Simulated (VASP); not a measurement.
Wanted: the native input for a VASP 6.6.1 run.

```yaml
Task: single point
Functional: LDA
Potentials_or_basis: VASP PAW LDA potentials, release 64 (Fe_sv, Ru_sv)
Cutoff: 690 eV
k_mesh: 12 × 12 × 7
Occupations: fermi-dirac, width 0.05 eV
Spin: no spin polarisation
Dipole_correction: no
Further_INCAR_settings: ALGO = Normal; EDIFF = 1e-06; NBANDS = 23
```

The structure of FeRu lies in POSCAR:

```
FeRu
1.0
    2.6428014205      0.0000000000      0.0000000000
   -1.3214007102      2.2887331673      0.0000000000
    0.0000000000      0.0000000000      4.0702270000
Fe Ru
1 1
Direct
    0.0000000000      0.0000000000      0.5000000000
    0.6666666667      0.3333333333      0.0000000000
```

The input as run:

INCAR

```
SYSTEM = FeRu
PREC     = Accurate       ! precision mode
ENCUT    = 690            ! plane-wave cutoff, eV
EDIFF    = 1E-6           ! SCF threshold, eV
ISMEAR   = -1             ! smearing method
SIGMA    = 0.05           ! smearing width, eV
LREAL    = .FALSE.        ! projectors in reciprocal space
LASPH    = .TRUE.         ! aspherical terms in the spheres
NELM     = 120            ! most SCF steps
ALGO     = Normal         ! electronic algorithm
ISIF     = 2              ! what is computed and relaxed
LWAVE    = .FALSE.        ! write WAVECAR
LCHARG   = .FALSE.        ! write CHGCAR
GGA      = CA             ! functional
NBANDS   = 23             ! bands
GGA_COMPAT= .FALSE.
```

KPOINTS

```
regular mesh
0
G
  12 12 7
  0 0 0
```

Potentials or basis: VASP PAW LDA potentials, release 64 (Fe_sv, Ru_sv).

Launch:

```bash
$ cat potpaw_LDA.64/Fe_sv/POTCAR potpaw_LDA.64/Ru_sv/POTCAR > POTCAR
$ mpirun -np 1 vasp_std > vasp.out
```

Results of the run:

```
Pressure               : -20.3 GPa
Band gap on the k mesh : zero (bands 16 and 17 overlap by 1.89 eV)
```

Caveat: the cell stands under tension; the run has no spin polarisation.

It took 44 s on 1 thread of Intel(R) Xeon(R) Platinum 8488C (Sapphire Rapids), on a shared host, peak memory 0.18 GiB.
